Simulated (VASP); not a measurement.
Input of a VASP 6.6.1 run:

The input INCAR:

```
SYSTEM = PaGePt
ALGO = Normal ; EDIFF = 1E-6
ENCUT = 520 ; GGA = PS
ISIF = 2 ; ISMEAR = 0
ISPIN = 2 ; LASPH = .TRUE.
LCHARG = .TRUE. ; LELF = .TRUE.
LMAXMIX = 6 ; LORBIT = 11
LREAL = .FALSE. ; LVHAR = .TRUE.
LWAVE = .FALSE. ; MAGMOM = 0.05 0 0
NBANDS = 30 ; NELM = 150
PREC = Accurate ; SIGMA = 0.05
```

Contents of KPOINTS:

```
k-points
0
G
  8 8 8
  0 0 0
```

POSCAR

```
PaGePt
1.0
    4.3066533082      0.0000000000      0.0000000000
   -2.1533266541      3.7296711702      0.0000000000
    0.0000000000      0.0000000000      3.6352055460
Pa Pt Ge
1 1 1
Direct
    0.0000000000      0.0000000000      0.0000000000
    0.6666666667      0.3333333333      0.5000000000
    0.3333333333      0.6666666667      0.5000000000
```

Potentials or basis: VASP PAW PBE potentials, release 64 (Pa, Pt, Ge_d).

Run with:

```bash
$ cat potpaw_PBE.64/Pa/POTCAR potpaw_PBE.64/Pt/POTCAR potpaw_PBE.64/Ge_d/POTCAR > POTCAR
$ mpirun -np 1 vasp_std > vasp.out
```

Q: Estimate the pressure.

A: -0.2 GPa.

Q: Predict the net moment.

A: 0.00 μB per cell.

Stress tensor (GPa, compression positive):
```
-0.26  0.00  0.00
 0.00 -0.26  0.00
 0.00  0.00  0.02
```

Caveat: the PAW data sets were made with another functional, which shifts forces and pressure a little.

The PBEsol single point behind this (3 atoms in its input) took 2.6 min of wall time on one MPI rank of Intel Xeon Platinum 8488C (Sapphire Rapids). The host was shared, so the time is rough.
